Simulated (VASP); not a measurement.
# Hf (P6_3/mmc) in VASP: single point with r2SCAN

Aim: the single point of Hf with r2SCAN.

Everything below comes from runs of VASP 6.6.1. Logs are shortened: lines on timing, memory, paths and dates and some standing lists are left out, and cuts for length are marked.

## Step 1: The cell of the first run

The structure is hexagonal, space group P6_3/mmc (No. 194). Conventional cell: a = 3.158 Å, b = 3.158 Å, c = 5.005 Å, α = 90.00°, β = 90.00°, γ = 120.00°. Within 4.1 Å of Hf (site symmetry -6m2) lie 12 Hf at 3.10 to 3.16 Å.

## Step 2: Single point, r2SCAN

POSCAR

```
Hf
1.0
    3.1575540000      0.0000000000      0.0000000000
   -1.5787770000      2.7345220000      0.0000000000
    0.0000000000      0.0000000000      5.0052990000
Hf
2
Direct
    0.3333330000      0.6666670000      0.2500000000
    0.6666670000      0.3333330000      0.7500000000
```

INCAR.step1

```
SYSTEM = Hf
PREC     = Accurate       ! precision mode
ENCUT    = 550            ! plane-wave cutoff, eV
ISMEAR   = -1             ! smearing method
SIGMA    = 0.05           ! smearing width, eV
LREAL    = .False.        ! projectors in reciprocal space
LASPH    = .True.         ! aspherical terms in the spheres
NELM     = 120            ! most SCF steps
NBANDS   = 17             ! bands
GGA      = PE             ! functional
ALGO     = Normal         ! electronic algorithm
EDIFF    = 1E-5           ! SCF threshold, eV
LWAVE    = .True.         ! write WAVECAR
LCHARG   = .False.        ! write CHGCAR
GGA_COMPAT= .False.
```

INCAR.step2

```
SYSTEM = Hf
PREC     = Accurate       ! precision mode
ENCUT    = 550            ! plane-wave cutoff, eV
EDIFF    = 1E-6           ! SCF threshold, eV
ISMEAR   = -1             ! smearing method
SIGMA    = 0.05           ! smearing width, eV
LREAL    = .False.        ! projectors in reciprocal space
LASPH    = .True.         ! aspherical terms in the spheres
NELM     = 120            ! most SCF steps
ALGO     = Normal         ! electronic algorithm
ISIF     = 2              ! what is computed and relaxed
LWAVE    = .False.        ! write WAVECAR
LCHARG   = .False.        ! write CHGCAR
METAGGA  = R2SCAN         ! meta-GGA
LMIXTAU  = .True.       
NBANDS   = 17             ! bands
ISTART   = 1            
GGA_COMPAT= .False.
```

KPOINTS

```
regular mesh
0
Gamma
  11 11 6
  0 0 0
```

Potentials or basis: VASP PAW PBE potentials, release 64 (Hf_pv).

On the command line:

```
$ cat potpaw_PBE.64/Hf_pv/POTCAR > POTCAR
$ cp INCAR.step1 INCAR
$ mpirun -np 1 vasp_std > vasp.out
$ cp INCAR.step2 INCAR
$ mpirun -np 1 vasp_std > vasp.out
```

OUTCAR:

```text
SYSTEM = Hf
   PREC = Accurate
   ENCUT = 550
   EDIFF = 1E-6
   ISMEAR = -1
   LREAL = .False.
   LASPH = .True.
   NELM = 120
   ISIF = 2
   METAGGA = R2SCAN
   ISTART = 1

 ion  position               nearest neighbor table
   1  0.333  0.667  0.250-   2 3.10   2 3.10   2 3.10   2 3.10   2 3.10   2 3.10
   2  0.667  0.333  0.750-   1 3.10   1 3.10   1 3.10   1 3.10   1 3.10   1 3.10

  LATTYP: Found a hexagonal cell.
 ALAT       =     3.1575540000
 C/A-ratio  =     1.5851823912

  Lattice vectors:

 A1 = (   3.1575540000,   0.0000000000,   0.0000000000)
 A2 = (  -1.5787770000,   2.7345220000,   0.0000000000)
 A3 = (   0.0000000000,   0.0000000000,   5.0052990000)

Analysis of symmetry for initial positions (statically):
=====================================================================
 Subroutine PRICEL returns:
 Original cell was already a primitive cell.

 Routine SETGRP: Setting up the symmetry group for a
 hexagonal supercell.

 Subroutine GETGRP returns: Found 24 space group operations
 (whereof 12 operations were pure point group operations)
 out of a pool of 24 trial point group operations.

The static configuration has the point symmetry D_3d.
 The point group associated with its full space group is D_6h.

Analysis of symmetry for dynamics (positions and initial velocities):
=====================================================================
 Subroutine PRICEL returns:
 Original cell was already a primitive cell.

 Routine SETGRP: Setting up the symmetry group for a
 hexagonal supercell.

 Subroutine GETGRP returns: Found 24 space group operations
 (whereof 12 operations were pure point group operations)
 out of a pool of 24 trial point group operations.

The dynamic configuration has the point symmetry D_3d.
 The point group associated with its full space group is D_6h.

 Subroutine INISYM returns: Found 24 space group operations
 (whereof 12 operations are pure point group operations),
 and found     1 'primitive' translations

----------------------------------------------------------------------------------------

                                     Primitive cell

  volume of cell :      43.2178

  direct lattice vectors                    reciprocal lattice vectors
     3.157554000  0.000000000  0.000000000     0.316700839  0.182847313  0.000000000
    -1.578777000  2.734522000  0.000000000     0.000000000  0.365694626  0.000000000
[... 83 lines left out ...]
   ENCUT  =  550.0 eV  40.42 Ry    6.36 a.u.   6.04  6.04  9.57*2*pi/ulx,y,z
   NELM   =    120;   NELMIN=  2; NELMDL=  0     # of ELM steps
   EDIFF  = 0.1E-05   stopping-criterion for ELM
   LREAL  =      F    real-space projection
   EDIFFG = 0.1E-04   stopping-criterion for IOM
   NSW    =      0    number of steps for IOM
   IBRION =     -1    ionic relax: 0-MD 1-quasi-New 2-CG
   NFREE  =      0    steps in history (QN), initial steepest desc. (CG)
   ISIF   =      2    stress and relaxation
   ISYM   =      2    0-nonsym 1-usesym 2-fastsym
   POTIM  = 0.5000    time-step for ionic-motion
   TEBEG  =    0.0;   TEEND  =   0.0 temperature during run
   PSTRESS=    0.0 pullay stress
   NELECT =      20.0000    total number of electrons
   NUPDOWN=      -1.0000    fix difference up-down
   EMIN   =  10.00;   EMAX   =-10.00  energy-range for DOS
   EFERMI =   0.00;   METHOD = LEGACY
   ISMEAR =    -1;   SIGMA  =   0.05  broadening in eV -4-tet -1-fermi 0-gaus
   EFERMI_NEDOS =   21; number of points for ismear=-14 and -15
   IALGO  =     38    algorithm
   IMIX   =      4    mixing-type and parameters
     AMIX     =   0.40;   BMIX     =  1.00
     AMIX_MAG =   1.60;   BMIX_MAG =  1.00
  volume/ion in A,a.u.               =      21.61       145.82
  Fermi-wavevector in a.u.,A,eV,Ry     =   1.266283  2.392928 21.816567  1.603472
  Thomas-Fermi vector in A             =   2.399492
   LORBIT       =      0    0 simple, 1 ext, 2 COOP (PROOUT), +10 PAW based schemes
   METAGGA = R2SCAN    functional components
   LHFCALC =     F    Hartree Fock is set to
   AEXX    =    0.0000 exact exchange contribution
   IVDW    =     0    specifies the selected vdW correction
   LEPSILON=     F    determine dielectric tensor
   LRPA    =     F    only Hartree local field effects (RPA)
 non-spin polarized calculation
  energy-cutoff  :      550.00
  volume of cell :       43.22
 maximum number of plane-waves:      1288
   NGX = 13   NGY = 13   NGZ = 19

 number of electron      19.9999996 magnetization

 Free energy of the ion-electron system (eV)
  ---------------------------------------------------
  ext. energy  EPLUGINS =         0.00000000
  ---------------------------------------------------
  free energy    TOTEN  =       -90.29428834 eV

  energy without entropy =      -90.28246548  energy(sigma->0) =      -90.28837691

 E-fermi :   5.0591     XC(G=0): -12.3296

 val. band max:        5.0315999775   @ k =   0.1818  -0.0000   0.1667
 cond. band min:       5.0615885729   @ k =   0.3636   0.1818   0.3333
 fundamental gap:      0.0299885954
 Fermi energy:         5.0591350266

 k-point     1 :       0.0000    0.0000    0.0000
  band No.  band energies     occupation
      1     -27.1455      2.00000
      2     -26.2888      2.00000
      3     -26.2888      2.00000
      4     -26.1469      2.00000
      5     -26.1469      2.00000
      6     -26.1469      2.00000
[... 457 lines left out ...]
      4     -26.3746      2.00000
      5     -26.2337      2.00000
      6     -26.2186      2.00000
[... 9 lines left out ...]
     16       9.1608      0.00000
     17      11.4988      0.00000

 [... further k-points ...]

------------------------ aborting loop because EDIFF is reached ----------------------------------------

  FORCE on cell =-STRESS in cart. coord.  units (eV):
  Direction    XX          YY          ZZ          XY          YZ          ZX
  --------------------------------------------------------------------------------------
  -------------------------------------------------------------------------------------
  Total        1.0180866      1.0180866      0.8635942      0.0000000      0.0000000      0.0000000
  in kB       37.7427089     37.7427096     32.0153360      0.0000000      0.0000000      0.0000000
  external PRESSURE =      35.8335848 kB  Pullay stress =       0.0000000 kB

 VOLUME and BASIS-vectors are now :
 -----------------------------------------------------------------------------
  energy-cutoff  :      550.00
  volume of cell :       43.22
      direct lattice vectors                 reciprocal lattice vectors
     3.157554000  0.000000000  0.000000000     0.316700839  0.182847313  0.000000000
    -1.578777000  2.734522000  0.000000000     0.000000000  0.365694626  0.000000000
     0.000000000  0.000000000  5.005299000     0.000000000  0.000000000  0.199788264

 POSITION                                       TOTAL-FORCE (eV/Angst)
 -----------------------------------------------------------------------------------
     -0.00000      1.82302      1.25132        -0.000000      0.000000      0.000000
      1.57878      0.91151      3.75397         0.000000     -0.000000      0.000000
 -----------------------------------------------------------------------------------
    total drift:                                0.000064     -0.000037      0.000090

  FREE ENERGIE OF THE ION-ELECTRON SYSTEM (eV)
  ---------------------------------------------------
  free  energy   TOTEN  =       -90.2942883400 eV

  energy  without entropy=      -90.2824654778  energy(sigma->0) =      -90.28837691
```

OUTCAR.step1:

```text
SYSTEM = Hf
   PREC = Accurate
   ENCUT = 550
   ISMEAR = -1
   LREAL = .False.
   LASPH = .True.
[... 703 lines left out ...]
     -0.00000      1.82302      1.25132        -0.000000      0.000000      0.000000
      1.57878      0.91151      3.75397         0.000000     -0.000000      0.000000
 -----------------------------------------------------------------------------------
    total drift:                                0.000063     -0.000037      0.000087

  FREE ENERGIE OF THE ION-ELECTRON SYSTEM (eV)
  ---------------------------------------------------
  free  energy   TOTEN  =       -19.8313129468 eV

  energy  without entropy=      -19.8158297849  energy(sigma->0) =      -19.82357137
```

OSZICAR.step1:

```text
N       E                     dE             d eps       ncg     rms          rms(c)
DAV:   1     0.525793490783E+02    0.52579E+02   -0.11715E+04  2176   0.117E+03
DAV:   2    -0.185448583900E+02   -0.71124E+02   -0.69340E+02  2832   0.259E+02
DAV:   3    -0.204924954321E+02   -0.19476E+01   -0.19338E+01  2796   0.281E+01
DAV:   4    -0.205075923981E+02   -0.15097E-01   -0.15087E-01  2751   0.296E+00
DAV:   5    -0.205077400505E+02   -0.14765E-03   -0.14764E-03  2757   0.258E-01    0.671E+01
DAV:   6    -0.200142468834E+02    0.49349E+00   -0.44822E-01  2553   0.440E+00    0.398E+01
DAV:   7    -0.198407837342E+02    0.17346E+00   -0.76208E-01  2654   0.550E+00    0.182E+00
DAV:   8    -0.198312094277E+02    0.95743E-02   -0.47823E-02  2500   0.144E+00    0.424E-01
DAV:   9    -0.198313229622E+02   -0.11353E-03   -0.10988E-03  2932   0.235E-01    0.191E-01
DAV:  10    -0.198313089598E+02    0.14002E-04   -0.49946E-05  2547   0.481E-02    0.197E-01
DAV:  11    -0.198313129468E+02   -0.39871E-05   -0.42904E-06  1516   0.164E-02
   1 F= -.19831313E+02 E0= -.19823571E+02  d E =-.154832E-01
```

Wall time 2.3 min (1 thread of Intel Xeon (Emerald Rapids), shared host); peak memory 0.19 GiB.

Results:

| Quantity | Value |
| --- | --- |
| Free energy | -90.2943 eV |
| Pressure | 3.6 GPa |
| Band gap on the k mesh | zero (bands 10 and 11 overlap by 1.68 eV) |

Levels at points of the mesh, in eV from the Fermi level:
```tsv
k point	band 7	band 8	band 9	band 10	band 11	band 12	band 13	band 14
(0.00, 0.00, 0.00)	-7.86	-3.95	0.53	1.36	1.36	1.65	2.27	2.27
(0.00, 0.00, 0.50)	-5.74	-5.74	0.14	0.14	1.26	1.26	1.26	1.26
```

Caveat: the cell stands under pressure; the PAW data sets were made with another functional, which shifts forces and pressure a little; spin-orbit coupling is left out, which moves the levels of the heavy elements.

The gap in the log of VASP goes by the Fermi energy; the results here count the filled bands.